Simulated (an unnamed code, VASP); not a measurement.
**One calculation of MgF2, two programs**

```xyz
6
Lattice="-3.3949 3.3949 1.4229 3.3949 -3.3949 1.4229 3.3949 3.3949 -1.4229" Properties=species:S:1:pos:R:3 pbc="T T T"
Mg    0.0000    3.3949    0.7115
Mg    0.0000    0.0000    0.0000
F     3.3949    1.6974    0.3557
F     0.0000    1.6974    1.7787
F     1.6974    3.3949   -0.3557
F     1.6974    0.0000    1.0672
```

Alike in both runs: functional PBE; k mesh 3 × 3 × 3; occupations gaussian, width 0.15 eV; no spin polarisation.

The unnamed code relaxed the structure, and its values are those at the end. VASP's run is a single point on that final structure, the one shown.

```csv
,VASP,unnamed code
version,VASP 6.6.1,unnamed code
potentials or method,"VASP PAW PBE potentials, release 64 (Mg, F), cutoff 600 eV","scalar-relativistic, plane waves, PAW"
valence electrons in the cell,32,48
```

```csv
,VASP,unnamed code,unnamed code less VASP
gap on the k mesh at the Fermi level (eV),5.31,5.36,+0.051
least direct gap on the mesh (eV),5.31,5.36,+0.051
pressure (GPa),-0.4,0.5,+0.96
```

VASP's potentials hold 32 valence electrons a cell and the unnamed code's 48, so a difference there can come from the potentials and not from the codes.

The k mesh is coarse, so the values compare programs but aren't converged.

Cost of the runs:

|  | unnamed code | VASP |
| --- | --- | --- |
| wall time | 58 s | not given |
| run on | 1 thread | 1 core |
| processor | Intel Xeon at 2.5 GHz (Skylake/Cascade Lake) | Intel Xeon Platinum 8375C (Ice Lake) |
| launch command | `dft run input.yaml --threads 1 --pin off --max-ram 2560MiB --backend cpu --events-out ev --progress --plain --runs-dir out` | `mpirun -np 1 vasp_std > vasp.out` |

Each run was timed once on a shared host, so it is rough. The unnamed code's time covers its whole relaxation, of 17 steps. The unnamed code was a development build. These times show the scale of the cost.
